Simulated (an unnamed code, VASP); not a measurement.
**Two plane-wave programs on Cu16Cl**

File INCAR:

```
SYSTEM = Cu16Cl
  PREC = Accurate
  ENCUT = 520
  EDIFF = 1E-6
  ISMEAR = 1
  SIGMA = 0.1
  LREAL = .FALSE.
  LASPH = .TRUE.
  NELM = 120
  ALGO = Normal
  ISIF = 2
  LWAVE = .FALSE.
  LCHARG = .FALSE.
  GGA = PE
  IVDW = 12
  NBANDS = 106
  GGA_COMPAT = .FALSE.
  NELMDL = -8
```

KPOINTS

```
Automatic mesh
0
G
  2 2 1
  0 0 0
```

Contents of POSCAR:

```
Cu16Cl
1.0
    5.1053109602      0.0000000000      0.0000000000
    2.5526554801      4.4213289857      0.0000000000
    0.0000000000      0.0000000000     22.7527034153
Cu Cl
16 1
Direct
    0.0000000000      0.0000000000      0.1098770500
    0.5000000000      0.0000000000      0.1098770500
    0.0000000000      0.5000000000      0.1098770500
    0.5000000000      0.5000000000      0.1098770500
    0.1666666700      0.1666666700      0.2014808700
    0.6666666700      0.1666666700      0.2014808700
    0.1666666700      0.6666666700      0.2014808700
    0.6666666700      0.6666666700      0.2014808700
    0.8350328100      0.3324323500      0.2902200700
    0.3322736600      0.3323764900      0.2902337500
    0.8330678100      0.8335049000      0.2931324500
    0.3322492900      0.8351188500      0.2902107100
   -0.0032445000     -0.0019201300      0.3815072200
    0.5039156000     -0.0017523100      0.3814776400
   -0.0032424700      0.5055694300      0.3814480200
    0.4992229600      0.5005395300      0.3767825700
    0.1626940600      0.1664654300      0.4628562400
```

Input for the unnamed code:

```yaml
crystal:
  lattice:
    - [5.1053109602, 0.0, 0.0]
    - [2.5526554801, 4.4213289857, 0.0]
    - [0.0, 0.0, 22.7527034153]
  atoms:
    - { symbol: Cu, position: [0.0, 0.0, 0.10987705] }
    - { symbol: Cu, position: [0.5, 0.0, 0.10987705] }
    - { symbol: Cu, position: [0.0, 0.5, 0.10987705] }
    - { symbol: Cu, position: [0.5, 0.5, 0.10987705] }
    - { symbol: Cu, position: [0.16666667, 0.16666667, 0.20148087] }
    - { symbol: Cu, position: [0.66666667, 0.16666667, 0.20148087] }
    - { symbol: Cu, position: [0.16666667, 0.66666667, 0.20148087] }
    - { symbol: Cu, position: [0.66666667, 0.66666667, 0.20148087] }
    - { symbol: Cu, position: [0.83503281, 0.33243235, 0.29022007] }
    - { symbol: Cu, position: [0.33227366, 0.33237649, 0.29023375] }
    - { symbol: Cu, position: [0.83306781, 0.8335049, 0.29313245] }
    - { symbol: Cu, position: [0.33224929, 0.83511885, 0.29021071] }
    - { symbol: Cu, position: [-0.0032445, -0.00192013, 0.38150722] }
    - { symbol: Cu, position: [0.5039156, -0.00175231, 0.38147764] }
    - { symbol: Cu, position: [-0.00324247, 0.50556943, 0.38144802] }
    - { symbol: Cu, position: [0.49922296, 0.50053953, 0.37678257] }
    - { symbol: Cl, position: [0.16269406, 0.16646543, 0.46285624] }
hamiltonian:
  xc: pbe
  dispersion: d3bj
kpoints:
  mp_grid: { grid: [2, 2, 1] }
scf:
  occupations: { method: methfessel_paxton, width: 0.1 }
  max_iter: 140
  lower_state_search: "off"
output:
  forces: true
```

Alike in both runs: task single point; functional PBE; dispersion D3(BJ); k mesh 2 × 2 × 1; occupations methfessel-paxton of order 1, width 0.1 eV; no spin polarisation.

```csv
,VASP,unnamed code
version,VASP 6.6.1,unnamed code
potentials or method,"VASP PAW PBE potentials, release 64 (Cu, Cl)","scalar-relativistic, plane waves, PAW"
plane-wave cutoff (eV),520,420
valence electrons in the cell,183,311
```

|  | VASP | unnamed code | unnamed code less VASP |
| --- | --- | --- | --- |
| rms of the force components (eV/Å) | 0.062 | 0.063 | +0.0010 |

Atom by atom the forces differ by 0.009 eV/Å (rms over components). VASP's potentials hold 183 valence electrons a cell and the unnamed code's 311, so a difference there can come from the potentials and not from the codes.

The k mesh is coarse, so the values compare programs but aren't converged.

Cost of the runs:

|  | unnamed code | VASP |
| --- | --- | --- |
| wall time | 5.2 s | not given |
| run on | 4 threads | 1 core |
| processor | Intel Xeon 6975P-C (Granite Rapids) | virtual AMD Turin |
| launch command | `dft run input.yaml --threads 4 --pin off --max-ram 8192MiB --backend cpu --events-out ev --progress --plain --runs-dir out` | `mpirun -np 1 vasp_std > vasp.out` |

Each time is that of a single run on a shared host, so it is rough. A time includes anything else that the run computed. The unnamed code was a development build.
